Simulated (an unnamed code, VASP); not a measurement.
**PtSe in VASP and in the unnamed code**

Contents of INCAR:

```
SYSTEM = PtSe
ALGO = All
EDIFF = 1E-6
ENCUT = 500
GGA = PE
GGA_COMPAT = .FALSE.
ISEARCH = 1
ISIF = 2
ISMEAR = 0
ISPIN = 2
KPAR = 4
LASPH = .TRUE.
LCHARG = .FALSE.
LDAU = .TRUE.
LDAUJ = 0.9 0
LDAUL = 2 -1
LDAUPRINT = 1
LDAUTYPE = 1
LDAUU = 7 0
LMAXMIX = 4
LORBIT = 11
LREAL = .FALSE.
LWAVE = .FALSE.
MAGMOM = 0.1 0.05
NBANDS = 19
NELM = 300
PREC = Accurate
SIGMA = 0.05
```

KPOINTS

```
k-points
0
G
  5 5 5
  0 0 0
```

The input POSCAR:

```
PtSe
1.0
    0.0000000000      3.0374472300      3.0374472300
    3.0374472300      0.0000000000      3.0374472300
    3.0374472300      3.0374472300      0.0000000000
Pt Se
1 1
Direct
    0.0000000000      0.0000000000      0.0000000000
    0.2500000000      0.2500000000      0.2500000000
```

Input for the unnamed code:

```yaml
crystal:
  lattice:
    - [0.0, 3.03744723, 3.03744723]
    - [3.03744723, 0.0, 3.03744723]
    - [3.03744723, 3.03744723, 0.0]
  atoms:
    - { symbol: Pt, position: [0.0, 0.0, 0.0], spin: 2.0 }
    - { symbol: Se, position: [0.25, 0.25, 0.25] }
basis:
  ecutwfc: 420
  ecutrho_ratio: 4
kpoints:
  mp_grid: { grid: [5, 5, 5] }
hamiltonian:
  xc: pbe
  hubbard:
    sites:
      - { site: 0, l: d, u: 7.0, j: 0.9, starting_ns: [{ spin: up, occupation_matrix: s0up }, { spin: down, occupation_matrix: s0down }] }
    occupation_matrices:
      s0up:
        matrix:
          - [0.97, 0.0, 0.0, 0.0, 0.0]
          - [0.0, 0.97, 0.0, 0.0, 0.0]
          - [0.0, 0.0, 0.97, 0.0, 0.0]
          - [0.0, 0.0, 0.0, 0.97, 0.0]
          - [0.0, 0.0, 0.0, 0.0, 0.97]
      s0down:
        matrix:
          - [0.97, 0.0, 0.0, 0.0, 0.0]
          - [0.0, 0.02, 0.0, 0.0, 0.0]
          - [0.0, 0.0, 0.02, 0.0, 0.0]
          - [0.0, 0.0, 0.0, 0.97, 0.0]
          - [0.0, 0.0, 0.0, 0.0, 0.97]
    ns_hold: { iters: 10 }
scf:
  occupations: { method: gaussian, width: 0.05 }
  lower_state_search: "off"
  max_iter: 150
output:
  forces: true
  stress: true
  eigenvalues: true
  populations: true
  hubbard: { sites: [{ site: 0, l: d }] }
  write_density: true
  write_potential: true
  elf: true
  volumetric_format: npy
magnetization:
  spin_polarized: true
```

Alike in both runs: task single point; functional PBE; k mesh 5 × 5 × 5; occupations gaussian, width 0.05 eV; collinear spin; Hubbard terms Pt d U = 7.0 eV, J = 0.9 eV.

```csv
,VASP,unnamed code
version,VASP 6.6.1,unnamed code
potentials or method,"VASP PAW PBE potentials, release 64 (Pt, Se)","scalar-relativistic, plane waves, PAW"
plane-wave cutoff (eV),500,420
valence electrons in the cell,16,34
```

The unnamed code gave:

| Quantity | Value |
| --- | --- |
| gap on the k mesh at the Fermi level (eV) | none |
| pressure (GPa) | -10.2 |
| net moment per atom (μB) | 0.09 |
| size of the moment on the site where the two differ most (μB) | 0.09 |

What did VASP give for the same quantities?

gap on the k mesh at the Fermi level (eV): none; pressure (GPa): -12.1; net moment per atom (μB): 0.44; size of the moment on the site where the two differ most (μB): 0.57.

The net moments are unlike, so the other rows may belong to different states. Site moments also hang on the region over which each program counts them. The programs project onto different local orbitals, so the same U acts differently, and such runs can settle in different states. A gap of «none» marks a metal or a gap that the smearing closes. VASP's potentials hold 16 valence electrons a cell and the unnamed code's 34, so a difference there can come from the potentials and not from the codes. The unnamed code's warnings: filled band counts differ across k points, seeded moment not kept, specified occupation not kept, symmetry narrowed by occupation matrices.

Spin-orbit coupling is off throughout.

Cost of the runs:

|  | VASP | unnamed code |
| --- | --- | --- |
| wall time | not given | 13 s |
| run on | 4 cores (one MPI rank each) | 2 threads |
| processor | Intel Xeon 6975P-C (Granite Rapids) | Intel Xeon Platinum 8488C (Sapphire Rapids) |
| launch command | `mpirun -np 4 vasp_std > vasp.out` | `dft run input.yaml --threads 2 --pin off --max-ram 3072MiB --backend cpu --events-out ev --progress --plain --runs-dir out` |

Each run was timed once on a host shared with other jobs, which can slow it. A run may also have computed things that aren't shown. The unnamed code was a development build.
